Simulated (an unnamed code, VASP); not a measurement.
GaAs in VASP and in the unnamed code

```
CELL_PARAMETERS angstrom
7.25359 0.00000 0.00000
0.00000 3.74616 0.00000
0.00000 0.00000 6.39654
ATOMIC_POSITIONS crystal
Ga 0.16640 0.75000 0.65396
Ga 0.66640 0.75000 0.84604
Ga 0.33360 0.25000 0.15396
Ga 0.83360 0.25000 0.34604
As 0.10728 0.75000 0.26716
As 0.60728 0.75000 0.23284
As 0.39272 0.25000 0.76716
As 0.89272 0.25000 0.73284
```

Change from the starting cell: species swapped into the TePb type (Pnma, No. 62).

Alike in both runs: functional PBE; k mesh 4 × 4 × 4; occupations gaussian, width 0.1 eV; no spin polarisation.

The unnamed code relaxed the structure, and its values are those at the end. VASP's run is a single point on that final structure, the one shown.

|  | VASP | unnamed code |
| --- | --- | --- |
| version | VASP 6.6.1 | unnamed code |
| potentials or method | VASP PAW PBE potentials, release 64 (Ga_d, As) | scalar-relativistic, plane waves, PAW |
| plane-wave cutoff (eV) | 520 | 420 |
| valence electrons in the cell | 72 | 112 |

|  | VASP | unnamed code | unnamed code less VASP |
| --- | --- | --- | --- |
| gap on the k mesh at the Fermi level (eV) | none | none | - |
| pressure (GPa) | 0.1 | -0.1 | -0.17 |
| rms of the force components (eV/Å) | 0.018 | 0.015 | -0.0030 |

A gap of «none» marks a metal or a gap that the smearing closes. VASP's potentials hold 72 valence electrons a cell and the unnamed code's 112, so a difference there can come from the potentials and not from the codes.

The k mesh is coarse, so the values compare programs but aren't converged.

Time and hardware:

- unnamed code: 204 s of wall time on 1 thread of an Arm Neoverse V2, started by `dft run input.yaml --threads 1 --pin off --max-ram 2560MiB --backend cpu --events-out ev --progress --plain --runs-dir out`.

Each run was timed once on a shared host, so it is rough. The unnamed code's time covers its whole relaxation, of 7 steps. The unnamed code was a development build. These times show the scale of the cost.
